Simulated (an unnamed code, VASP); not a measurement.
# One calculation of HfCl6, two programs

Contents of INCAR:

```
SYSTEM = HfCl6
PREC = Accurate
ENCUT = 520
EDIFF = 1E-7
ISMEAR = 0
SIGMA = 0.1
LREAL = .FALSE.
LASPH = .TRUE.
NELM = 300
ALGO = All
ISIF = 3
LWAVE = .FALSE.
LCHARG = .FALSE.
GGA = PE
IBRION = 2
NSW = 100
EDIFFG = -0.01
GGA_COMPAT = .FALSE.
NELMIN = 4
ISEARCH = 1
KPAR = 4
```

Contents of KPOINTS:

```
Automatic mesh
0
G
  6 6 6
  0 0 0
```

The input POSCAR:

```
HfCl6
1.0
    6.9977695484      0.0000000000      0.0000000000
    0.0000000000      6.9977695484      0.0000000000
    0.0000000000      0.0000000000      6.9977695484
Hf Cl
1 6
Direct
    0.0000000000      0.0000000000      0.0000000000
    0.1508792180      0.5000000000      0.5000000000
    0.5000000000      0.5000000000      0.8491207820
    0.5000000000      0.5000000000      0.1508792180
    0.5000000000      0.1508792180      0.5000000000
    0.5000000000      0.8491207820      0.5000000000
    0.8491207820      0.5000000000      0.5000000000
```

Input for the unnamed code:

```yaml
crystal:
  lattice:
    - [6.9977695484, 0.0, 0.0]
    - [0.0, 6.9977695484, 0.0]
    - [0.0, 0.0, 6.9977695484]
  atoms:
    - { symbol: Hf, position: [0.0, 0.0, 0.0] }
    - { symbol: Cl, position: [0.150879218, 0.5, 0.5] }
    - { symbol: Cl, position: [0.5, 0.5, 0.849120782] }
    - { symbol: Cl, position: [0.5, 0.5, 0.150879218] }
    - { symbol: Cl, position: [0.5, 0.150879218, 0.5] }
    - { symbol: Cl, position: [0.5, 0.849120782, 0.5] }
    - { symbol: Cl, position: [0.849120782, 0.5, 0.5] }
basis:
  ecutwfc: 420
kpoints:
  mp_grid: { grid: [6, 6, 6] }
hamiltonian:
  xc: pbe
scf:
  occupations: { method: gaussian, width: 0.1 }
output:
  forces: true
  stress: true
  eigenvalues: true
relax:
  adjacent_minimum: "off"
  f_tol: 0.01
  max_steps: 80
  cell: { stress_tol: 0.05 }
```

Change from the starting cell: species swapped into the CaB6 type (Pm-3m, No. 221).

Alike in both runs: task relaxation of cell and atoms; functional PBE; k mesh 6 × 6 × 6; occupations gaussian, width 0.1 eV; no spin polarisation.

|  | VASP | unnamed code |
| --- | --- | --- |
| version | VASP 6.6.1 | unnamed code |
| potentials or method | VASP PAW PBE potentials, release 64 (Hf_pv, Cl) | scalar-relativistic, plane waves, PAW |
| plane-wave cutoff (eV) | 520 | 420 |
| valence electrons in the cell | 52 | 68 |

The unnamed code gave:

```
gap on the k mesh at the Fermi level, each at its own relaxed structure (eV)  : none
relaxed volume (Å³/atom)                                                      : 49.55
relaxed length of the cell vector where the two differ most in proportion (Å) : 7.026
```

Problem. Which values does VASP return?

Solution. gap on the k mesh at the Fermi level, each at its own relaxed structure (eV): none; relaxed volume (Å³/atom): 49.09; relaxed length of the cell vector where the two differ most in proportion (Å): 7.004.

A gap of «none» marks a metal or a gap that the smearing closes. VASP's potentials hold 52 valence electrons a cell and the unnamed code's 68, so a difference there can come from the potentials and not from the codes.

Neither program's run includes spin-orbit coupling.

Cost of the runs:

- unnamed code: 86 s of wall time on 1 thread of an Intel Xeon Platinum 8259CL (Skylake/Cascade Lake), started by `dft run input.yaml --threads 1 --pin off --max-ram 2048MiB --backend cpu --events-out ev --progress --plain --runs-dir out`.

Each time is that of a single run on a host shared with other jobs, which can slow it. The unnamed code's time covers its whole relaxation, of 4 steps. The unnamed code was a development build. These times show the scale of the cost.
